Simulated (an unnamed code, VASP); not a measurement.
**Ni in VASP and in the unnamed code**

File INCAR:

```
  PREC = Accurate
  ENCUT = 600
  EDIFF = 1E-7
  ISMEAR = 0
  SIGMA = 0.1
  LREAL = F
  LASPH = T
  NELM = 100
  ALGO = Normal
  ISIF = 3
  LWAVE = F
  LCHARG = F
  GGA = PS
  IBRION = 2
  NSW = 100
  EDIFFG = -0.01
```

The input KPOINTS:

```
regular mesh
0
Gamma
  28 28 28
```

POSCAR

```
Ni
1.0
    0.0000000000      1.7276104985      1.7276104985
    1.7276104985      0.0000000000      1.7276104985
    1.7276104985      1.7276104985      0.0000000000
Ni
1
Direct
    0.0000000000      0.0000000000      0.0000000000
```

Input for the unnamed code:

```yaml
crystal:
  lattice:
    - [0.0, 1.7276104985, 1.7276104985]
    - [1.7276104985, 0.0, 1.7276104985]
    - [1.7276104985, 1.7276104985, 0.0]
  atoms:
    - { symbol: Ni, position: [0.0, 0.0, 0.0] }
basis:
  ecutwfc: 420
kpoints:
  mp_grid: { grid: [28, 28, 28] }
hamiltonian:
  xc: pbesol
scf:
  occupations: { method: gaussian, width: 0.1 }
output:
  forces: true
  stress: true
  eigenvalues: true
relax:
  adjacent_minimum: "off"
  f_tol: 0.01
  max_steps: 80
  cell: { stress_tol: 0.05 }
```

Alike in both runs: task relaxation of cell and atoms; functional PBEsol; k mesh 28 × 28 × 28; occupations gaussian, width 0.1 eV; no spin polarisation.

|  | VASP | unnamed code |
| --- | --- | --- |
| version | VASP 6.6.1 | unnamed code |
| potentials or method | VASP PAW PBE potentials, release 64 (Ni), cutoff 600 eV | scalar-relativistic, plane waves, PAW |
| valence electrons in the cell | 10 | 18 |

The unnamed code gave:

| Property | Result |
| --- | --- |
| gap on the k mesh at the Fermi level, each at its own relaxed structure (eV) | none |
| relaxed volume (Å³/atom) | 10.33 |
| relaxed length of the cell vector where the two differ most (Å) | 2.444 |

Q: Estimate VASP's values.

A: gap on the k mesh at the Fermi level, each at its own relaxed structure (eV): none; relaxed volume (Å³/atom): 10.32; relaxed length of the cell vector where the two differ most (Å): 2.444.

VASP's potentials were made for PBE, not for PBEsol. A gap of «none» marks a metal or a gap that the smearing closes. VASP's potentials hold 10 valence electrons a cell and the unnamed code's 18, so a difference there can come from the potentials and not from the codes.
